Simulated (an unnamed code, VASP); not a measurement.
# MgH2Rh2 in VASP and in the unnamed code

```
CELL_PARAMETERS angstrom
3.76435 0.00000 0.00000
0.00000 3.76435 0.00000
0.00000 0.00000 4.92688
ATOMIC_POSITIONS crystal
Mg 0.00000 0.00000 0.50000
H 0.00000 0.50000 0.00000
H 0.50000 0.00000 0.00000
Rh 0.00000 0.00000 0.00000
Rh 0.50000 0.50000 0.00000
```

Alike in both runs: functional PBE; k mesh 6 × 6 × 4; occupations gaussian, width 0.1 eV; no spin polarisation.

The unnamed code relaxed the structure, and its values are those at the end. VASP's run is a single point on that final structure, the one shown.

```csv
,VASP,unnamed code
version,VASP 6.6.1,unnamed code
potentials or method,"VASP PAW PBE potentials, release 64 (Mg, H, Rh_pv)","scalar-relativistic, plane waves, PAW"
plane-wave cutoff (eV),520,420
valence electrons in the cell,34,46
```

VASP gave:

| Property | Result |
| --- | --- |
| gap on the k mesh at the Fermi level (eV) | none |
| pressure (GPa) | 0.0 |

Question: What did the unnamed code give for the same quantities?

Answer: gap on the k mesh at the Fermi level (eV): none; pressure (GPa): 0.1.

A gap of «none» marks a metal or a gap that the smearing closes. VASP's potentials hold 34 valence electrons a cell and the unnamed code's 46, so a difference there can come from the potentials and not from the codes.

Cost of the runs:

- unnamed code: 33 s of wall time on 1 thread of an Intel Xeon at 2.7 GHz, started by `dft run input.yaml --threads 1 --pin off --max-ram 2560MiB --backend cpu --events-out ev --progress --plain --runs-dir out`.

Each time is that of a single run on a host shared with other jobs, which can slow it. The unnamed code's time covers its whole relaxation, of 8 steps. The unnamed code was a development build.
